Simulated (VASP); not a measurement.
# CdSe (F-43m) in VASP: single point with PBE

Aim: the single point of CdSe with PBE.

All numbers are computed with VASP 6.6.1; they aren't measurements. Logs are shortened: lines on timing, memory, paths and dates and some standing lists are left out, and cuts for length are marked.

**1. The cell of the first run**

The structure is cubic, space group F-43m (No. 216). Conventional cell: a = 5.959 Å, b = 5.959 Å, c = 5.959 Å, α = 90.00°, β = 90.00°, γ = 90.00°. Se (site symmetry -43m) has 4 Cd at 2.58 Å within 3.4 Å. Within 3.4 Å of Cd (site symmetry -43m) lie 4 Se at 2.58 Å.

**2. Single point, PBE**

Input file POSCAR:

```
CdSe
1.0
    0.0000000000      2.9796250000      2.9796250000
    2.9796250000      0.0000000000      2.9796250000
    2.9796250000      2.9796250000      0.0000000000
Se Cd
1 1
Direct
    0.2500000000      0.2500000000      0.2500000000
    0.0000000000      0.0000000000      0.0000000000
```

Input file INCAR.step1:

```
  PREC = Accurate
  ENCUT = 400
  EDIFF = 1E-6
  ISMEAR = -1
  SIGMA = 0.1
  LREAL = False
  LASPH = True
  NELM = 120
  ALGO = Normal
  ISIF = 2
  LWAVE = False
  LCHARG = True
  GGA = PE
  NBANDS = 16
  GGA_COMPAT = False
  NEDOS = 2001
  LORBIT = 11
```

Input file KPOINTS.step1:

```
regular mesh
0
Gamma
  7 7 7
```

Input file INCAR.step2:

```
  PREC = Accurate
  ENCUT = 400
  EDIFF = 1E-6
  ISMEAR = -5
  SIGMA = 0.1
  LREAL = False
  LASPH = True
  NELM = 120
  ALGO = Normal
  ISIF = 2
  LWAVE = False
  LCHARG = False
  GGA = PE
  LORBIT = 11
  NEDOS = 2001
  ICHARG = 11
  GGA_COMPAT = False
```

Input file KPOINTS.step2:

```
regular mesh
0
Gamma
  11 11 11
```

Potentials or basis: VASP PAW PBE potentials, release 64 (Se, Cd).

Started as:

```
> cat potpaw_PBE.64/Se/POTCAR potpaw_PBE.64/Cd/POTCAR > POTCAR
> cp INCAR.step1 INCAR
> cp KPOINTS.step1 KPOINTS
> mpirun -np 1 vasp_std > vasp.out
> cp INCAR.step2 INCAR
> cp KPOINTS.step2 KPOINTS
> mpirun -np 1 vasp_std > vasp.out
```

OUTCAR:

```text
PREC = Accurate
   ENCUT = 400
   EDIFF = 1E-6
   ISMEAR = -5
   LREAL = False
   LASPH = True
   NELM = 120
   ISIF = 2
   GGA = PE
   LORBIT = 11
   ICHARG = 11

 ion  position               nearest neighbor table
   1  0.250  0.250  0.250-   2 2.58   2 2.58   2 2.58   2 2.58
   2  0.000  0.000  0.000-   1 2.58   1 2.58   1 2.58   1 2.58

  LATTYP: Found a face centered cubic cell.
 ALAT       =     5.9592500000

  Lattice vectors:

 A1 = (   0.0000000000,   2.9796250000,   2.9796250000)
 A2 = (   2.9796250000,   0.0000000000,   2.9796250000)
 A3 = (   2.9796250000,   2.9796250000,   0.0000000000)

Analysis of symmetry for initial positions (statically):
=====================================================================
 Subroutine PRICEL returns:
 Original cell was already a primitive cell.

 Routine SETGRP: Setting up the symmetry group for a
 face centered cubic supercell.

 Subroutine GETGRP returns: Found 24 space group operations
 (whereof 24 operations were pure point group operations)
 out of a pool of 48 trial point group operations.

The static configuration has the point symmetry T_d .

Analysis of symmetry for dynamics (positions and initial velocities):
=====================================================================
 Subroutine PRICEL returns:
 Original cell was already a primitive cell.

 Routine SETGRP: Setting up the symmetry group for a
 face centered cubic supercell.

 Subroutine GETGRP returns: Found 24 space group operations
 (whereof 24 operations were pure point group operations)
 out of a pool of 48 trial point group operations.

The dynamic configuration has the point symmetry T_d .

 Subroutine INISYM returns: Found 24 space group operations
 (whereof 24 operations are pure point group operations),
 and found     1 'primitive' translations

----------------------------------------------------------------------------------------

                                     Primitive cell

  volume of cell :      52.9072

  direct lattice vectors                    reciprocal lattice vectors
     0.000000000  2.979625000  2.979625000    -0.167806351  0.167806351  0.167806351
     2.979625000  0.000000000  2.979625000     0.167806351 -0.167806351  0.167806351
     2.979625000  2.979625000  0.000000000     0.167806351  0.167806351 -0.167806351

  length of vectors
     4.213826086  4.213826086  4.213826086     0.290649127  0.290649127  0.290649127

  position of ions in fractional coordinates (direct lattice)
     0.250000000  0.250000000  0.250000000
     0.000000000  0.000000000  0.000000000

  ion indices of the primitive-cell ions
   primitive index   ion index
                 1           1
                 2           2

----------------------------------------------------------------------------------------

 KPOINTS: regular mesh

Automatic generation of k-mesh.
 Grid dimensions read from file:
 generate k-points for:   11   11   11

 Generating k-lattice:

  Cartesian coordinates                     Fractional coordinates (reciprocal lattice)
    -0.015255123  0.015255123  0.015255123     0.090909091  0.000000000  0.000000000
     0.015255123 -0.015255123  0.015255123     0.000000000  0.090909091  0.000000000
     0.015255123  0.015255123 -0.015255123     0.000000000  0.000000000  0.090909091

  Length of vectors
     0.026422648  0.026422648  0.026422648

  Shift w.r.t. Gamma in fractional coordinates (k-lattice)
     0.000000000  0.000000000  0.000000000

 TETIRR: Found    201 inequivalent tetrahedra from     7986

 Subroutine IBZKPT returns following result:
 ===========================================

 Found     56 irreducible k-points:

 Following reciprocal coordinates:
            Coordinates               Weight
  0.000000  0.000000  0.000000      1.000000
  0.090909  0.000000  0.000000      8.000000
  0.181818  0.000000  0.000000      8.000000
  0.272727  0.000000  0.000000      8.000000
  0.363636  0.000000  0.000000      8.000000
  0.454545  0.000000  0.000000      8.000000
[... 16 lines left out ...]
 -0.272727  0.181818  0.000000     24.000000
 -0.181818  0.181818  0.000000     12.000000
 [... further k-points ...]
   k-points           NKPTS =     56   k-points in BZ     NKDIM =     56   number of bands    NBANDS=     13
   number of dos      NEDOS =   2001   number of ions     NIONS =      2
   total plane-waves  NPLWV =  21952
   dimension x,y,z NGX =    28 NGY =   28 NGZ =   28
   dimension x,y,z NGXF=    56 NGYF=   56 NGZF=   56
   ions per type =               1   1
   NGX,Y,Z   is equivalent  to a cutoff of  11.05, 11.05, 11.05 a.u.
   NGXF,Y,Z  is equivalent  to a cutoff of  22.09, 22.09, 22.09 a.u.
 SYSTEM =  unknown system
   PREC   = accura    normal or accurate (medium, high low for compatibility)
   ISTART =      0    job   : 0-new  1-cont  2-samecut
   ICHARG =     11    charge: 1-file 2-atom 10-const
   ISPIN  =      1    spin polarized calculation?
   LNONCOLLINEAR =      F non collinear calculations
   LSORBIT =      F    spin-orbit coupling
   LASPH  =      T    aspherical Exc in radial PAW
   ENCUT  =  400.0 eV  29.40 Ry    5.42 a.u.   6.87  6.87  6.87*2*pi/ulx,y,z
   NELM   =    120;   NELMIN=  2; NELMDL=  0     # of ELM steps
   EDIFF  = 0.1E-05   stopping-criterion for ELM
   LREAL  =      F    real-space projection
   EDIFFG = 0.1E-04   stopping-criterion for IOM
   NSW    =      0    number of steps for IOM
   IBRION =     -1    ionic relax: 0-MD 1-quasi-New 2-CG
   NFREE  =      0    steps in history (QN), initial steepest desc. (CG)
   ISIF   =      2    stress and relaxation
   ISYM   =      2    0-nonsym 1-usesym 2-fastsym
   POTIM  = 0.5000    time-step for ionic-motion
   TEBEG  =    0.0;   TEEND  =   0.0 temperature during run
   PSTRESS=    0.0 pullay stress
   NELECT =      18.0000    total number of electrons
   NUPDOWN=      -1.0000    fix difference up-down
   EMIN   =  10.00;   EMAX   =-10.00  energy-range for DOS
   EFERMI =   0.00;   METHOD = LEGACY
   ISMEAR =    -5;   SIGMA  =   0.10  broadening in eV -4-tet -1-fermi 0-gaus
   EFERMI_NEDOS =   21; number of points for ismear=-14 and -15
   IALGO  =     38    algorithm
   IMIX   =      4    mixing-type and parameters
     AMIX     =   0.40;   BMIX     =  1.00
     AMIX_MAG =   1.60;   BMIX_MAG =  1.00
  volume/ion in A,a.u.               =      26.45       178.52
  Fermi-wavevector in a.u.,A,eV,Ry     =   1.142863  2.159697 17.771048  1.306135
  Thomas-Fermi vector in A             =   2.279559
   LORBIT       =     11    0 simple, 1 ext, 2 COOP (PROOUT), +10 PAW based schemes
   GGA     = PE    functional components
   LHFCALC =     F    Hartree Fock is set to
   AEXX    =    0.0000 exact exchange contribution
   IVDW    =     0    specifies the selected vdW correction
   LEPSILON=     F    determine dielectric tensor
   LRPA    =     F    only Hartree local field effects (RPA)
 non-spin polarized calculation
 Fermi weights with tetrahedron method with Bloechl corrections
  energy-cutoff  :      400.00
  volume of cell :       52.91
 maximum number of plane-waves:       974

 number of electron      18.0000011 magnetization

 Free energy of the ion-electron system (eV)
  ---------------------------------------------------
  ext. energy  EPLUGINS =         0.00000000
  ---------------------------------------------------
  free energy    TOTEN  =        -5.35770040 eV

  energy without entropy =       -5.35770040  energy(sigma->0) =       -5.35770040

 E-fermi :   1.4560     XC(G=0):  -9.1682

 val. band max:        1.4539564779   @ k =   0.0000   0.0000   0.0000
 cond. band min:       2.1886796350   @ k =   0.0000   0.0000   0.0000
 fundamental gap:      0.7347231571
 Fermi energy:         1.4560048075

 k-point     1 :       0.0000    0.0000    0.0000
  band No.  band energies     occupation
      1     -11.5077      2.00000
      2      -6.7111      2.00000
      3      -6.7111      2.00000
      4      -6.7111      2.00000
      5      -6.2633      2.00000
      6      -6.2633      2.00000
      7       1.4540      2.00000
      8       1.4540      2.00000
      9       1.4540      2.00000
     10       2.1887      0.00000
     11       7.3803      0.00000
     12       7.3803      0.00000
     13       7.3803      0.00000

 k-point     2 :       0.0909    0.0000    0.0000
  band No.  band energies     occupation
      1     -11.4742      2.00000
      2      -6.6999      2.00000
      3      -6.6999      2.00000
      4      -6.6851      2.00000
      5      -6.2642      2.00000
      6      -6.2642      2.00000
      7       0.6245      2.00000
      8       1.3758      2.00000
      9       1.3758      2.00000
     10       2.8876      0.00000
     11       7.2507      0.00000
     12       7.5050      0.00000
     13       7.5050      0.00000

 k-point     3 :       0.1818    0.0000    0.0000
  band No.  band energies     occupation
      1     -11.3838      2.00000
      2      -6.6716      2.00000
      3      -6.6716      2.00000
      4      -6.5981      2.00000
      5      -6.2643      2.00000
      6      -6.2643      2.00000
      7      -0.5255      2.00000
      8       1.1786      2.00000
      9       1.1786      2.00000
     10       3.5915      0.00000
     11       7.2215      0.00000
     12       7.7774      0.00000
     13       7.7774      0.00000
[... 305 lines left out ...]
 k-point    23 :      -0.2727    0.1818    0.0000
  band No.  band energies     occupation
      1     -11.1230      2.00000
      2      -6.5862      2.00000
      3      -6.5824      2.00000
      4      -6.2958      2.00000
      5      -6.2760      2.00000
      6      -6.1230      2.00000
      7      -2.2907      2.00000
      8      -0.4542      2.00000
      9       0.7318      2.00000
     10       5.0775      0.00000
     11       7.4204      0.00000
     12       7.8693      0.00000
     13       8.3848      0.00000

 k-point    24 :      -0.1818    0.1818    0.0000
  band No.  band energies     occupation
      1     -11.2244      2.00000
      2      -6.6244      2.00000
      3      -6.6046      2.00000
      4      -6.4149      2.00000
      5      -6.2817      2.00000
      6      -6.2229      2.00000
      7      -1.5766      2.00000
      8      -0.0409      2.00000
      9       1.0038      2.00000
     10       4.7359      0.00000
     11       7.1711      0.00000
     12       7.8452      0.00000
     13       8.1185      0.00000

 [... further k-points ...]

------------------------ aborting loop because EDIFF is reached ----------------------------------------

  FORCE on cell =-STRESS in cart. coord.  units (eV):
  Direction    XX          YY          ZZ          XY          YZ          ZX
  --------------------------------------------------------------------------------------
  -------------------------------------------------------------------------------------
  Total        2.2646654      2.2646654      2.2646654      0.0000000      0.0000000      0.0000000
  in kB       68.5803674     68.5803674     68.5803674      0.0000000      0.0000000      0.0000000
  external PRESSURE =      68.5803674 kB  Pullay stress =       0.0000000 kB

 VOLUME and BASIS-vectors are now :
 -----------------------------------------------------------------------------
  energy-cutoff  :      400.00
  volume of cell :       52.91
      direct lattice vectors                 reciprocal lattice vectors
     0.000000000  2.979625000  2.979625000    -0.167806351  0.167806351  0.167806351
     2.979625000  0.000000000  2.979625000     0.167806351 -0.167806351  0.167806351
     2.979625000  2.979625000  0.000000000     0.167806351  0.167806351 -0.167806351

 POSITION                                       TOTAL-FORCE (eV/Angst)
 -----------------------------------------------------------------------------------
      1.48981      1.48981      1.48981        -0.000000     -0.000000     -0.000000
      0.00000      0.00000      0.00000         0.000000      0.000000      0.000000
 -----------------------------------------------------------------------------------
    total drift:                                0.000000      0.000000      0.000000

  FREE ENERGIE OF THE ION-ELECTRON SYSTEM (eV)
  ---------------------------------------------------
  free  energy   TOTEN  =        -5.3577004030 eV

  energy  without entropy=       -5.3577004030  energy(sigma->0) =       -5.35770040

 total charge

# of ion       s       p       d       tot
------------------------------------------
    1        1.442   2.430   0.027   3.899
    2        0.458   0.353   9.552  10.362
--------------------------------------------------
tot          1.900   2.782   9.579  14.261
```

It used 33 s of CPU time on 1 thread of Intel Xeon 8481C, with other jobs on the host.

Results:

```yaml
Valence_electrons_inside_the_program's_atomic_spheres: Se 3.90; Cd 10.36
```

Levels at points of the mesh, in eV from the valence-band top:
| k point | band 5 | band 6 | band 7 | band 8 | band 9 | band 10 | band 11 | band 12 | band 13 |
| --- | --- | --- | --- | --- | --- | --- | --- | --- | --- |
| (0.00, 0.00, 0.00) | -7.72 | -7.72 | 0.00 | 0.00 | 0.00 | 0.73 | 5.93 | 5.93 | 5.93 |
